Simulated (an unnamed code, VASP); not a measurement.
ScHg in VASP and in the unnamed code

```
Sc Hg
1.0
     3.48000    0.00000    0.00000
     0.00000    3.48000    0.00000
     0.00000    0.00000    3.54960
Sc Hg
1 1
Direct
  0.50000 0.50000 0.50000
  0.00000 0.00000 0.00000
```

Change from the starting cell: strain +0.0200 x Voigt [0, 0, 1, 0, 0, 0], atoms carried along.

Alike in both runs: task single point; functional LDA; k mesh 14 × 14 × 14; occupations gaussian, width 0.15 eV; no spin polarisation.

|  | VASP | unnamed code |
| --- | --- | --- |
| version | VASP 6.6.1 | unnamed code |
| potentials or method | VASP PAW LDA potentials, release 64 (Sc_sv, Hg) | scalar-relativistic, plane waves, PAW |
| plane-wave cutoff (eV) | 520 | 420 |
| valence electrons in the cell | 23 | 31 |

|  | VASP | unnamed code | unnamed code less VASP |
| --- | --- | --- | --- |
| gap on the k mesh at the Fermi level (eV) | none | none | - |
| pressure (GPa) | -5.1 | -5.5 | -0.43 |
| traceless stress, the component that is largest in VASP (GPa) | -0.39 | -0.38 | +0.007 |

LDA's correlation is that of Perdew and Zunger in VASP and of Perdew and Wang (1992) in the unnamed code. A gap of «none» marks a metal or a gap that the smearing closes. VASP's potentials hold 23 valence electrons a cell and the unnamed code's 31, so a difference there can come from the potentials and not from the codes.

Neither program's run includes spin-orbit coupling.

Cost of the runs:

- unnamed code: 11 s of wall time on 1 thread (processor not recorded), started by `dft run input.yaml --threads 1 --pin off --max-ram 1228MiB --backend cpu --events-out ev --progress --plain --runs-dir out`.

Each run was timed once on a host shared with other jobs, which can slow it. A time includes anything else that the run computed. The unnamed code was a development build.
